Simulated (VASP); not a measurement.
Sr4NbO, 12 atoms in the cell. The typed cell holds 12 atoms: a = 3.564 Å, b = 3.562 Å, c = 30.831 Å, α = 96.31°, β = 96.35°, γ = 89.97°. 

- Program: VASP 6.6.1
- Task: single point
- Functional: PBE
- Potentials or basis: VASP PAW PBE potentials, release 64 (Sr_sv, Nb_sv, O)
- Cutoff: 520 eV
- k mesh: 6 × 6 × 1
- Occupations: gaussian, width 0.2 eV
- Spin: no spin polarisation
- Dipole correction: no
- Further INCAR settings: ALGO = Normal; EDIFF = 1e-06; NBANDS = 71

Potentials or basis: VASP PAW PBE potentials, release 64 (Sr_sv, Nb_sv, O).

The run is started by

```console
$ cat potpaw_PBE.64/Sr_sv/POTCAR potpaw_PBE.64/Nb_sv/POTCAR potpaw_PBE.64/O/POTCAR > POTCAR
$ mpirun -np 1 vasp_std > vasp.out
```

Hardware: 1 thread of Intel(R) Xeon(R) 6975P-C (Granite Rapids), with other jobs on the host.

How long does it take, and how much memory?

It took 14 min on 1 thread of Intel(R) Xeon(R) 6975P-C (Granite Rapids), on a shared host, peak memory 0.72 GiB. Counts: scf iterations 32, k points 20.
